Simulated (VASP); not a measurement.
# MgS (R-3m) in VASP: notebook

MgS is run at these levels: LDA; tasks: single point.

Program: VASP 6.6.1. These are calculated values, not measurements. Logs are shortened: lines on timing, memory, paths and dates and some standing lists are left out, and cuts for length are marked.

## 1. The cell of the first run

It takes space group R-3m (No. 166, trigonal). The conventional cell has a = 3.664 Å, b = 3.664 Å, c = 8.836 Å, α = 90.00°, β = 90.00°, γ = 120.00°. Within 3.4 Å of Mg (site symmetry -3m) lie 6 S at 2.58 Å. Within 3.4 Å of S (site symmetry -3m) lie 6 Mg at 2.58 Å.

## 2. Single point, LDA (strained cell)

File INCAR:

```
  PREC = Accurate
  ENCUT = 600
  EDIFF = 1E-6
  ISMEAR = 0
  SIGMA = 0.02
  LREAL = False
  LASPH = True
  NELM = 120
  ALGO = Normal
  ISIF = 2
  LWAVE = False
  LCHARG = False
  NBANDS = 11
  GGA_COMPAT = False
```

File KPOINTS:

```
regular mesh
0
Gamma
  6 6 6
```

File POSCAR:

```
MgS
1.0
   -0.0267822529      2.5640583332      2.5640583332
    2.5640583332     -0.0267822529      2.5640583332
    2.5640583332      2.5640583332     -0.0267822529
Mg S
1 1
Direct
    0.0000000000      0.0000000000      0.0000000000
    0.5000000000      0.5000000000      0.5000000000
```

Potentials or basis: VASP PAW LDA potentials, release 64 (Mg, S).

Launch:

```bash
cat potpaw_LDA.64/Mg/POTCAR potpaw_LDA.64/S/POTCAR > POTCAR
mpirun -np 1 vasp_std > vasp.out
```

OUTCAR:

```text
PREC = Accurate
   ENCUT = 600
   EDIFF = 1E-6
   ISMEAR = 0
   LREAL = False
   LASPH = True
   NELM = 120
   ISIF = 2

 ion  position               nearest neighbor table
   1  0.000  0.000  0.000-   2 2.58   2 2.58   2 2.58   2 2.58   2 2.58   2 2.58
   2  0.500  0.500  0.500-   1 2.58   1 2.58   1 2.58   1 2.58   1 2.58   1 2.58

  LATTYP: Found a trigonal (rhomboedric) cell.
 ALAT       =     3.6262249739
 COS(alpha) =     0.4895280366

  Lattice vectors:

 A1 = (  -0.0267822529,   2.5640583332,   2.5640583332)
 A2 = (   2.5640583332,  -0.0267822529,   2.5640583332)
 A3 = (   2.5640583332,   2.5640583332,  -0.0267822529)

Analysis of symmetry for initial positions (statically):
=====================================================================
 Subroutine PRICEL returns:
 Original cell was already a primitive cell.

 Routine SETGRP: Setting up the symmetry group for a
 trigonal (rhombohedral) supercell.

 Subroutine GETGRP returns: Found 12 space group operations
 (whereof 12 operations were pure point group operations)
 out of a pool of 12 trial point group operations.

The static configuration has the point symmetry D_3d.

Analysis of symmetry for dynamics (positions and initial velocities):
=====================================================================
 Subroutine PRICEL returns:
 Original cell was already a primitive cell.

 Routine SETGRP: Setting up the symmetry group for a
 trigonal (rhombohedral) supercell.

 Subroutine GETGRP returns: Found 12 space group operations
 (whereof 12 operations were pure point group operations)
 out of a pool of 12 trial point group operations.

The dynamic configuration has the point symmetry D_3d.

 Subroutine INISYM returns: Found 12 space group operations
 (whereof 12 operations are pure point group operations),
 and found     1 'primitive' translations

----------------------------------------------------------------------------------------

                                     Primitive cell

  volume of cell :      34.2425

  direct lattice vectors                    reciprocal lattice vectors
    -0.026782253  2.564058333  2.564058333    -0.191974365  0.194000753  0.194000753
     2.564058333 -0.026782253  2.564058333     0.194000753 -0.191974365  0.194000753
     2.564058333  2.564058333 -0.026782253     0.194000753  0.194000753 -0.191974365

  length of vectors
     3.626224974  3.626224974  3.626224974     0.334853313  0.334853313  0.334853313

  position of ions in fractional coordinates (direct lattice)
     0.000000000  0.000000000  0.000000000
     0.500000000  0.500000000  0.500000000

  ion indices of the primitive-cell ions
   primitive index   ion index
                 1           1
                 2           2

----------------------------------------------------------------------------------------

 KPOINTS: regular mesh

Automatic generation of k-mesh.
 Grid dimensions read from file:
 generate k-points for:    6    6    6

 Generating k-lattice:

  Cartesian coordinates                     Fractional coordinates (reciprocal lattice)
    -0.031995727  0.032333459  0.032333459     0.166666667  0.000000000  0.000000000
     0.032333459 -0.031995727  0.032333459     0.000000000  0.166666667  0.000000000
     0.032333459  0.032333459 -0.031995727     0.000000000  0.000000000  0.166666667

  Length of vectors
     0.055808885  0.055808885  0.055808885

  Shift w.r.t. Gamma in fractional coordinates (k-lattice)
     0.000000000  0.000000000  0.000000000

 Subroutine IBZKPT returns following result:
 ===========================================

 Found     32 irreducible k-points:

 Following reciprocal coordinates:
            Coordinates               Weight
  0.000000  0.000000  0.000000      1.000000
  0.166667  0.000000  0.000000      6.000000
  0.333333  0.000000  0.000000      6.000000
  0.500000  0.000000  0.000000      3.000000
  0.166667  0.166667  0.000000      6.000000
  0.333333  0.166667 -0.000000     12.000000
[... 16 lines left out ...]
  0.500000  0.500000  0.166667      6.000000
 -0.333333  0.500000  0.166667     12.000000
 [... further k-points ...]
   k-points           NKPTS =     32   k-points in BZ     NKDIM =     32   number of bands    NBANDS=     11
   number of dos      NEDOS =    301   number of ions     NIONS =      2
   total plane-waves  NPLWV =  27000
   dimension x,y,z NGX =    30 NGY =   30 NGZ =   30
   dimension x,y,z NGXF=    60 NGYF=   60 NGZF=   60
   ions per type =               1   1
   NGX,Y,Z   is equivalent  to a cutoff of  13.75, 13.75, 13.75 a.u.
   NGXF,Y,Z  is equivalent  to a cutoff of  27.51, 27.51, 27.51 a.u.
 SYSTEM =  unknown system
   PREC   = accura    normal or accurate (medium, high low for compatibility)
   ISTART =      0    job   : 0-new  1-cont  2-samecut
   ICHARG =      2    charge: 1-file 2-atom 10-const
   ISPIN  =      1    spin polarized calculation?
   LNONCOLLINEAR =      F non collinear calculations
   LSORBIT =      F    spin-orbit coupling
   LASPH  =      T    aspherical Exc in radial PAW
   ENCUT  =  600.0 eV  44.10 Ry    6.64 a.u.   7.24  7.24  7.24*2*pi/ulx,y,z
   NELM   =    120;   NELMIN=  2; NELMDL= -5     # of ELM steps
   EDIFF  = 0.1E-05   stopping-criterion for ELM
   LREAL  =      F    real-space projection
   EDIFFG = 0.1E-04   stopping-criterion for IOM
   NSW    =      0    number of steps for IOM
   IBRION =     -1    ionic relax: 0-MD 1-quasi-New 2-CG
   NFREE  =      0    steps in history (QN), initial steepest desc. (CG)
   ISIF   =      2    stress and relaxation
   ISYM   =      2    0-nonsym 1-usesym 2-fastsym
   POTIM  = 0.5000    time-step for ionic-motion
   TEBEG  =    0.0;   TEEND  =   0.0 temperature during run
   PSTRESS=    0.0 pullay stress
   NELECT =       8.0000    total number of electrons
   NUPDOWN=      -1.0000    fix difference up-down
   EMIN   =  10.00;   EMAX   =-10.00  energy-range for DOS
   EFERMI =   0.00;   METHOD = LEGACY
   ISMEAR =     0;   SIGMA  =   0.02  broadening in eV -4-tet -1-fermi 0-gaus
   EFERMI_NEDOS =   21; number of points for ismear=-14 and -15
   IALGO  =     38    algorithm
   IMIX   =      4    mixing-type and parameters
     AMIX     =   0.40;   BMIX     =  1.00
     AMIX_MAG =   1.60;   BMIX_MAG =  1.00
  volume/ion in A,a.u.               =      17.12       115.54
  Fermi-wavevector in a.u.,A,eV,Ry     =   1.008285  1.905381 13.832195  1.016638
  Thomas-Fermi vector in A             =   2.141142
   LORBIT       =      0    0 simple, 1 ext, 2 COOP (PROOUT), +10 PAW based schemes
   GGA     = CA    functional components
   LHFCALC =     F    Hartree Fock is set to
   AEXX    =    0.0000 exact exchange contribution
   IVDW    =     0    specifies the selected vdW correction
   LEPSILON=     F    determine dielectric tensor
   LRPA    =     F    only Hartree local field effects (RPA)
 non-spin polarized calculation
 Gauss-broadening in eV      SIGMA  =   0.02
  energy-cutoff  :      600.00
  volume of cell :       34.24
 maximum number of plane-waves:      1164
 NGX is ok and might be reduce to    30

 number of electron       8.0000000 magnetization

 Free energy of the ion-electron system (eV)
  ---------------------------------------------------
  ext. energy  EPLUGINS =         0.00000000
  ---------------------------------------------------
  free energy    TOTEN  =        -9.58361047 eV

  energy without entropy =       -9.58361047  energy(sigma->0) =       -9.58361047

 E-fermi :   4.0283     XC(G=0): -10.1036

 val. band max:        3.9370151389   @ k =   0.0000   0.0000   0.0000
 cond. band min:       6.4512814828   @ k =   0.5000   0.5000   0.0000
 fundamental gap:      2.5142663439
 Fermi energy:         4.0283045200

 k-point     1 :       0.0000    0.0000    0.0000
  band No.  band energies     occupation
      1      -8.9639      2.00000
      2       3.7929      2.00000
      3       3.7929      2.00000
      4       3.9370      2.00000
      5       7.5497      0.00000
      6      11.5674      0.00000
      7      11.5674      0.00000
      8      11.8443      0.00000
      9      14.1359      0.00000
     10      14.1359      0.00000
     11      16.2453      0.00000

 k-point     2 :       0.1667    0.0000    0.0000
  band No.  band energies     occupation
      1      -8.6863      2.00000
      2       2.1095      2.00000
      3       3.6217      2.00000
      4       3.7367      2.00000
      5       8.6454      0.00000
      6      11.3674      0.00000
      7      11.8739      0.00000
      8      12.0575      0.00000
      9      13.3480      0.00000
     10      13.4920      0.00000
     11      16.2122      0.00000

 k-point     3 :       0.3333    0.0000    0.0000
  band No.  band energies     occupation
      1      -8.0094      2.00000
      2      -0.1954      2.00000
      3       3.3274      2.00000
      4       3.4188      2.00000
      5       8.5371      0.00000
      6      11.0251      0.00000
      7      11.1571      0.00000
      8      13.2103      0.00000
      9      15.1743      0.00000
     10      15.2913      0.00000
     11      15.4859      0.00000
[... 267 lines left out ...]
 k-point    23 :       0.5000    0.5000    0.1667
  band No.  band energies     occupation
      1      -7.2608      2.00000
      2      -0.2598      2.00000
      3       1.4337      2.00000
      4       2.2347      2.00000
      5       7.3146      0.00000
      6       9.3731      0.00000
      7      13.7609      0.00000
      8      13.9810      0.00000
      9      16.8156      0.00000
     10      18.7603      0.00000
     11      19.9649      0.00000

 k-point    24 :      -0.3333    0.5000    0.1667
  band No.  band energies     occupation
      1      -7.1153      2.00000
      2      -0.1050      2.00000
      3       1.1106      2.00000
      4       1.5033      2.00000
      5       8.1478      0.00000
      6       9.9235      0.00000
      7      12.9210      0.00000
      8      13.6508      0.00000
      9      17.6374      0.00000
     10      18.9090      0.00000
     11      19.3462      0.00000

 [... further k-points ...]

------------------------ aborting loop because EDIFF is reached ----------------------------------------

  FORCE on cell =-STRESS in cart. coord.  units (eV):
  Direction    XX          YY          ZZ          XY          YZ          ZX
  --------------------------------------------------------------------------------------
  -------------------------------------------------------------------------------------
  Total       -0.3712584     -0.3712584     -0.3712584      0.1228465      0.1228465      0.1228465
  in kB      -17.3708734    -17.3708734    -17.3708734      5.7478867      5.7478867      5.7478867
  external PRESSURE =     -17.3708734 kB  Pullay stress =       0.0000000 kB

 VOLUME and BASIS-vectors are now :
 -----------------------------------------------------------------------------
  energy-cutoff  :      600.00
  volume of cell :       34.24
      direct lattice vectors                 reciprocal lattice vectors
    -0.026782253  2.564058333  2.564058333    -0.191974365  0.194000753  0.194000753
     2.564058333 -0.026782253  2.564058333     0.194000753 -0.191974365  0.194000753
     2.564058333  2.564058333 -0.026782253     0.194000753  0.194000753 -0.191974365

 POSITION                                       TOTAL-FORCE (eV/Angst)
 -----------------------------------------------------------------------------------
      0.00000      0.00000      0.00000        -0.000000      0.000000      0.000000
      2.55067      2.55067      2.55067         0.000000     -0.000000     -0.000000
 -----------------------------------------------------------------------------------
    total drift:                               -0.000000     -0.000000      0.000000

  FREE ENERGIE OF THE ION-ELECTRON SYSTEM (eV)
  ---------------------------------------------------
  free  energy   TOTEN  =        -9.5836104661 eV

  energy  without entropy=       -9.5836104661  energy(sigma->0) =       -9.58361047
```

It took 13 s on 1 thread of Intel Xeon (Emerald Rapids), shared host; peak memory 0.15 GiB.

Results:

```
Free energy            : -9.5836 eV
Pressure               : -1.7 GPa
Band gap on the k mesh : 2.51 eV (least direct gap 3.61 eV)
```

Stress tensor (GPa, compression positive):
```
-1.74  0.57  0.57
 0.57 -1.74  0.57
 0.57  0.57 -1.74
```

Levels at points of the mesh, in eV from the valence-band top:
```csv
k point,band 1,band 2,band 3,band 4,band 5,band 6,band 7,band 8
"(0.00, 0.00, 0.00)",-12.90,-0.14,-0.14,0.00,3.61,7.63,7.63,7.91
"(0.50, 0.00, 0.00)",-11.51,-5.17,-0.74,-0.66,4.35,6.65,6.79,10.06
"(0.50, 0.50, 0.00)",-11.09,-4.50,-1.94,-1.80,2.51,4.07,11.95,12.73
"(0.50, 0.50, 0.50)",-11.45,-5.10,-0.80,-0.80,4.21,6.55,6.55,10.00
```

Caveat: the cell differs from its parent crystal (strained cell). A k mesh can miss the band edges.

## 3. Single point, LDA

File INCAR:

```
SYSTEM = MgS
  ALGO = Normal
  EDIFF = 1E-6
  ENCUT = 600
  GGA = CA
  GGA_COMPAT = .False.
  ISIF = 2
  ISMEAR = 0
  LASPH = .True.
  LCHARG = .False.
  LREAL = .False.
  LWAVE = .False.
  NBANDS = 11
  NELM = 120
  PREC = Accurate
  SIGMA = 0.01
```

File KPOINTS:

```
k-points
0
Gamma
  6 6 6
  0 0 0
```

POSCAR is that of step 2.

Potentials or basis: VASP PAW LDA potentials, release 64 (Mg, S).

Launch:

```bash
cat potpaw_LDA.64/Mg/POTCAR potpaw_LDA.64/S/POTCAR > POTCAR
mpirun -np 1 vasp_std > vasp.out
```

It took 24 s on 1 thread of Intel Xeon 8481C, shared host; peak memory 0.15 GiB.

It converged, with:

```yaml
Free_energy: -9.5836 eV
Pressure: -1.7 GPa
Band_gap_on_the_k_mesh: 2.51 eV (least direct gap 3.61 eV)
```

Stress tensor (GPa, compression positive):
```
-1.74  0.57  0.57
 0.57 -1.74  0.57
 0.57  0.57 -1.74
```

Levels at points of the mesh, in eV from the valence-band top:
| k point | band 1 | band 2 | band 3 | band 4 | band 5 | band 6 | band 7 | band 8 |
| --- | --- | --- | --- | --- | --- | --- | --- | --- |
| (0.00, 0.00, 0.00) | -12.90 | -0.14 | -0.14 | 0.00 | 3.61 | 7.63 | 7.63 | 7.91 |
| (0.50, 0.00, 0.00) | -11.51 | -5.17 | -0.74 | -0.66 | 4.35 | 6.65 | 6.79 | 10.06 |
| (0.50, 0.50, 0.00) | -11.09 | -4.50 | -1.94 | -1.80 | 2.51 | 4.07 | 11.95 | 12.73 |
| (0.50, 0.50, 0.50) | -11.45 | -5.10 | -0.80 | -0.80 | 4.21 | 6.55 | 6.55 | 10.00 |

A k mesh can miss the band edges.
